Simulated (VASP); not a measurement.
# SiSn5 (Cmmm) in VASP: single point with PBE

Aim: the single point of SiSn5 with PBE.

Program: VASP 6.6.1. These are calculated values, not measurements. Logs are shortened: lines on timing, memory, paths and dates and some standing lists are left out, and cuts for length are marked.

**1. The cell of the first run**

It takes space group Cmmm (No. 65, orthorhombic). The conventional cell has a = 4.698 Å, b = 14.095 Å, c = 4.698 Å, α = 90.00°, β = 90.00°, γ = 90.00°. Within 4.4 Å of Si (site symmetry mmm) lie 12 Sn at 3.32 Å. Within 4.4 Å of Sn (site symmetry mmm) lie 4 Si at 3.32 Å and 8 Sn at 3.32 Å. Within 4.4 Å of Sn (site symmetry m2m) lie 10 Sn at 3.32 Å and 2 Si at 3.32 Å. Within 4.4 Å of Sn (site symmetry m2m) lie 10 Sn at 3.32 Å and 2 Si at 3.32 Å.

**2. Single point, PBE**

INCAR reads:

```
ALGO = Normal ; EDIFF = 1E-6
ENCUT = 500 ; GGA = PE
GGA_COMPAT = False ; ISIF = 2
ISMEAR = 0 ; LASPH = True
LCHARG = False ; LREAL = False
LWAVE = False ; NBANDS = 46
NELM = 120 ; PREC = Accurate
SIGMA = 0.1
```

KPOINTS reads:

```
k-points
0
Gamma
  4 4 4
```

POSCAR reads:

```
SiSn5
1.0
    2.3490906500     -7.0472719500      0.0000000000
    2.3490906500      7.0472719500      0.0000000000
    0.0000000000      0.0000000000      4.6981813000
Si Sn
1 5
Direct
    0.5000000000      0.5000000000      0.5000000000
    0.0000000000      0.0000000000      0.0000000000
    0.6666666700      0.3333333300      0.0000000000
    0.8333333300      0.1666666700      0.5000000000
    0.1666666700      0.8333333300      0.5000000000
    0.3333333300      0.6666666700      0.0000000000
```

Potentials or basis: VASP PAW PBE potentials, release 64 (Si, Sn_d).

The run is started by

```
$ cat potpaw_PBE.64/Si/POTCAR potpaw_PBE.64/Sn_d/POTCAR > POTCAR
$ mpirun -np 1 vasp_std > vasp.out
```

OUTCAR:

```text
EDIFF = 1E-6
   ENCUT = 500
   GGA = PE
   ISIF = 2
   ISMEAR = 0
   LASPH = True
   LREAL = False
   NELM = 120
   PREC = Accurate

 ion  position               nearest neighbor table
   1  0.500  0.500  0.500-   2 3.32   2 3.32   2 3.32   2 3.32   3 3.32   6 3.32   6 3.32   3 3.32
                             5 3.32   4 3.32   5 3.32   4 3.32
   2  0.000  0.000  0.000-   1 3.32   1 3.32   1 3.32   1 3.32   4 3.32   5 3.32   5 3.32   4 3.32
                             3 3.32   6 3.32   3 3.32   6 3.32
   3  0.667  0.333  0.000-   6 3.32   4 3.32   4 3.32   6 3.32   5 3.32   5 3.32   5 3.32   5 3.32
                             1 3.32   1 3.32   2 3.32   2 3.32
   4  0.833  0.167  0.500-   5 3.32   3 3.32   3 3.32   5 3.32   6 3.32   6 3.32   6 3.32   6 3.32
                             2 3.32   2 3.32   1 3.32   1 3.32
   5  0.167  0.833  0.500-   4 3.32   6 3.32   6 3.32   4 3.32   3 3.32   3 3.32   3 3.32   3 3.32
                             2 3.32   2 3.32   1 3.32   1 3.32
   6  0.333  0.667  0.000-   3 3.32   5 3.32   5 3.32   3 3.32   4 3.32   4 3.32   4 3.32   4 3.32
                             1 3.32   1 3.32   2 3.32   2 3.32

  LATTYP: Found a base centered orthorhombic cell.
 ALAT       =     4.6981813000
 B/A-ratio  =     3.0000000000
 C/A-ratio  =     1.0000000000

  Lattice vectors:

 A1 = (   2.3490906500,  -7.0472719500,   0.0000000000)
 A2 = (   2.3490906500,   7.0472719500,   0.0000000000)
 A3 = (   0.0000000000,   0.0000000000,   4.6981813000)

Analysis of symmetry for initial positions (statically):
=====================================================================
 Subroutine PRICEL returns:
 Original cell was already a primitive cell.

 Routine SETGRP: Setting up the symmetry group for a
 base centered orthorhombic supercell.

 Subroutine GETGRP returns: Found  8 space group operations
 (whereof  8 operations were pure point group operations)
 out of a pool of  8 trial point group operations.

The static configuration has the point symmetry D_2h.

Analysis of symmetry for dynamics (positions and initial velocities):
=====================================================================
 Subroutine PRICEL returns:
 Original cell was already a primitive cell.

 Routine SETGRP: Setting up the symmetry group for a
 base centered orthorhombic supercell.

 Subroutine GETGRP returns: Found  8 space group operations
 (whereof  8 operations were pure point group operations)
 out of a pool of  8 trial point group operations.

The dynamic configuration has the point symmetry D_2h.

 Subroutine INISYM returns: Found  8 space group operations
 (whereof  8 operations are pure point group operations),
 and found     1 'primitive' translations

----------------------------------------------------------------------------------------

                                     Primitive cell

  volume of cell :     155.5538

  direct lattice vectors                    reciprocal lattice vectors
     2.349090650 -7.047271950  0.000000000     0.212848321 -0.070949440  0.000000000
     2.349090650  7.047271950  0.000000000     0.212848321  0.070949440  0.000000000
     0.000000000  0.000000000  4.698181300     0.000000000  0.000000000  0.212848321

  length of vectors
     7.428476884  7.428476884  4.698181300     0.224361830  0.224361830  0.212848321

  position of ions in fractional coordinates (direct lattice)
     0.500000000  0.500000000  0.500000000
     0.000000000  0.000000000  0.000000000
     0.666666670  0.333333330  0.000000000
     0.833333330  0.166666670  0.500000000
     0.166666670  0.833333330  0.500000000
     0.333333330  0.666666670  0.000000000

  ion indices of the primitive-cell ions
   primitive index   ion index
                 1           1
                 2           2
                 3           3
                 4           4
                 5           5
                 6           6

----------------------------------------------------------------------------------------

 KPOINTS: k-points

Automatic generation of k-mesh.
 Grid dimensions read from file:
 generate k-points for:    4    4    4

 Generating k-lattice:

  Cartesian coordinates                     Fractional coordinates (reciprocal lattice)
     0.053212080 -0.017737360  0.000000000     0.250000000  0.000000000  0.000000000
     0.053212080  0.017737360  0.000000000     0.000000000  0.250000000  0.000000000
     0.000000000  0.000000000  0.053212080     0.000000000  0.000000000  0.250000000

  Length of vectors
     0.056090457  0.056090457  0.053212080

  Shift w.r.t. Gamma in fractional coordinates (k-lattice)
     0.000000000  0.000000000  0.000000000

 Subroutine IBZKPT returns following result:
 ===========================================

 Found     21 irreducible k-points:

 Following reciprocal coordinates:
            Coordinates               Weight
  0.000000  0.000000  0.000000      1.000000
  0.250000  0.000000  0.000000      4.000000
  0.500000  0.000000  0.000000      2.000000
  0.250000  0.250000  0.000000      2.000000
  0.500000  0.250000  0.000000      4.000000
 -0.250000  0.250000  0.000000      2.000000
[... 13 lines left out ...]
 -0.250000  0.250000  0.500000      2.000000
  0.500000  0.500000  0.500000      1.000000
   k-points           NKPTS =     21   k-points in BZ     NKDIM =     21   number of bands    NBANDS=     46
   number of dos      NEDOS =    301   number of ions     NIONS =      6
   total plane-waves  NPLWV = 104976
   dimension x,y,z NGX =    54 NGY =   54 NGZ =   36
   dimension x,y,z NGXF=   108 NGYF=  108 NGZF=   72
   ions per type =               1   5
   NGX,Y,Z   is equivalent  to a cutoff of  12.08, 12.08, 12.74 a.u.
   NGXF,Y,Z  is equivalent  to a cutoff of  24.17, 24.17, 25.48 a.u.
 SYSTEM =  unknown system
   PREC   = accura    normal or accurate (medium, high low for compatibility)
   ISTART =      0    job   : 0-new  1-cont  2-samecut
   ICHARG =      2    charge: 1-file 2-atom 10-const
   ISPIN  =      1    spin polarized calculation?
   LNONCOLLINEAR =      F non collinear calculations
   LSORBIT =      F    spin-orbit coupling
   LASPH  =      T    aspherical Exc in radial PAW
   ENCUT  =  500.0 eV  36.75 Ry    6.06 a.u.  13.54 13.54  8.57*2*pi/ulx,y,z
   NELM   =    120;   NELMIN=  2; NELMDL= -5     # of ELM steps
   EDIFF  = 0.1E-05   stopping-criterion for ELM
   LREAL  =      F    real-space projection
   EDIFFG = 0.1E-04   stopping-criterion for IOM
   NSW    =      0    number of steps for IOM
   IBRION =     -1    ionic relax: 0-MD 1-quasi-New 2-CG
   NFREE  =      0    steps in history (QN), initial steepest desc. (CG)
   ISIF   =      2    stress and relaxation
   ISYM   =      2    0-nonsym 1-usesym 2-fastsym
   POTIM  = 0.5000    time-step for ionic-motion
   TEBEG  =    0.0;   TEEND  =   0.0 temperature during run
   PSTRESS=    0.0 pullay stress
   NELECT =      74.0000    total number of electrons
   NUPDOWN=      -1.0000    fix difference up-down
   EMIN   =  10.00;   EMAX   =-10.00  energy-range for DOS
   EFERMI =   0.00;   METHOD = LEGACY
   ISMEAR =     0;   SIGMA  =   0.10  broadening in eV -4-tet -1-fermi 0-gaus
   EFERMI_NEDOS =   21; number of points for ismear=-14 and -15
   IALGO  =     38    algorithm
   IMIX   =      4    mixing-type and parameters
     AMIX     =   0.40;   BMIX     =  1.00
     AMIX_MAG =   1.60;   BMIX_MAG =  1.00
  volume/ion in A,a.u.               =      25.93       174.95
  Fermi-wavevector in a.u.,A,eV,Ry     =   1.277983  2.415038 22.221601  1.633242
  Thomas-Fermi vector in A             =   2.410552
   LORBIT       =      0    0 simple, 1 ext, 2 COOP (PROOUT), +10 PAW based schemes
   GGA     = PE    functional components
   LHFCALC =     F    Hartree Fock is set to
   AEXX    =    0.0000 exact exchange contribution
   IVDW    =     0    specifies the selected vdW correction
   LEPSILON=     F    determine dielectric tensor
   LRPA    =     F    only Hartree local field effects (RPA)
 non-spin polarized calculation
 Gauss-broadening in eV      SIGMA  =   0.10
  energy-cutoff  :      500.00
  volume of cell :      155.55
 maximum number of plane-waves:      3983
   NGX = 27   NGY = 27   NGZ = 17

 number of electron      73.9999963 magnetization

 Free energy of the ion-electron system (eV)
  ---------------------------------------------------
  ext. energy  EPLUGINS =         0.00000000
  ---------------------------------------------------
  free energy    TOTEN  =       -23.36711556 eV

  energy without entropy =      -23.35560869  energy(sigma->0) =      -23.36136212

 E-fermi :   7.9542     XC(G=0): -10.3185

 val. band max:        7.9226167685   @ k =   0.0000   0.0000   0.2500
 cond. band min:       8.0215602189   @ k =   0.5000   0.5000   0.2500
 fundamental gap:      0.0989434504
 Fermi energy:         7.9542091007

 k-point     1 :       0.0000    0.0000    0.0000
  band No.  band energies     occupation
      1     -13.7250      2.00000
      2     -13.7178      2.00000
      3     -13.6725      2.00000
      4     -13.6717      2.00000
      5     -13.6677      2.00000
      6     -13.6563      2.00000
[... 38 lines left out ...]
     45      10.9911      0.00000
     46      10.9912      0.00000

 k-point     2 :       0.2500    0.0000    0.0000
  band No.  band energies     occupation
      1     -13.6886      2.00000
      2     -13.6838      2.00000
      3     -13.6773      2.00000
      4     -13.6476      2.00000
      5     -13.6474      2.00000
      6     -13.6366      2.00000
[... 38 lines left out ...]
     45       9.8998      0.00000
     46      11.7780      0.00000

 k-point     3 :       0.5000    0.0000    0.0000
  band No.  band energies     occupation
      1     -13.6804      2.00000
      2     -13.6517      2.00000
      3     -13.6399      2.00000
      4     -13.6379      2.00000
      5     -13.6232      2.00000
      6     -13.6135      2.00000
[... 871 lines left out ...]
     45      11.0272      0.00000
     46      12.5258      0.00000

 k-point    21 :       0.5000    0.5000    0.5000
  band No.  band energies     occupation
      1     -13.6555      2.00000
      2     -13.6533      2.00000
      3     -13.6400      2.00000
      4     -13.6258      2.00000
      5     -13.6190      2.00000
      6     -13.6190      2.00000
[... 38 lines left out ...]
     45       9.4642      0.00000
     46      13.1269      0.00000

------------------------ aborting loop because EDIFF is reached ----------------------------------------

  FORCE on cell =-STRESS in cart. coord.  units (eV):
  Direction    XX          YY          ZZ          XY          YZ          ZX
  --------------------------------------------------------------------------------------
  -------------------------------------------------------------------------------------
  Total        0.0217040      1.3333134     -0.0874603      0.0000000      0.0000000      0.0000000
  in kB        0.2235477     13.7329000     -0.9008260      0.0000000      0.0000000      0.0000000
  external PRESSURE =       4.3518739 kB  Pullay stress =       0.0000000 kB

 VOLUME and BASIS-vectors are now :
 -----------------------------------------------------------------------------
  energy-cutoff  :      500.00
  volume of cell :      155.55
      direct lattice vectors                 reciprocal lattice vectors
     2.349090650 -7.047271950  0.000000000     0.212848321 -0.070949440  0.000000000
     2.349090650  7.047271950  0.000000000     0.212848321  0.070949440  0.000000000
     0.000000000  0.000000000  4.698181300     0.000000000  0.000000000  0.212848321

 POSITION                                       TOTAL-FORCE (eV/Angst)
 -----------------------------------------------------------------------------------
      2.34909      0.00000      2.34909        -0.000000      0.000000     -0.000000
      0.00000      0.00000      0.00000         0.000000      0.000000     -0.000000
      2.34909     -2.34909      0.00000         0.000000      0.350577     -0.000000
      2.34909     -4.69818      2.34909         0.000000     -0.388142      0.000000
      2.34909      4.69818      2.34909         0.000000      0.388142     -0.000000
      2.34909      2.34909      0.00000         0.000000     -0.350577     -0.000000
 -----------------------------------------------------------------------------------
    total drift:                                0.000000      0.000000     -0.000000

  FREE ENERGIE OF THE ION-ELECTRON SYSTEM (eV)
  ---------------------------------------------------
  free  energy   TOTEN  =       -23.3671155560 eV

  energy  without entropy=      -23.3556086918  energy(sigma->0) =      -23.36136212
```

Run time: 2.2 min. Hardware: 1 thread of Intel Xeon 8481C, shared host; peak memory 0.36 GiB.

Results:

- Free energy: -23.3671 eV
- Pressure: 0.4 GPa
- Largest force: 0.388 eV/Å
- Band gap on the k mesh: zero (bands 37 and 38 overlap by 1.65 eV)

Forces on the atoms (eV/Å):
```
Si   0.000  0.000  0.000
Sn   0.000  0.000  0.000
Sn   0.000  0.351  0.000
Sn   0.000 -0.388  0.000
Sn   0.000  0.388  0.000
Sn   0.000 -0.351  0.000
```

Stress tensor (GPa, compression positive):
```
 0.02  0.00  0.00
 0.00  1.37  0.00
 0.00  0.00 -0.09
```

Caveat: spin-orbit coupling is left out, which moves the levels of the heavy elements.

The gap in the log of VASP goes by the Fermi energy; the results here count the filled bands.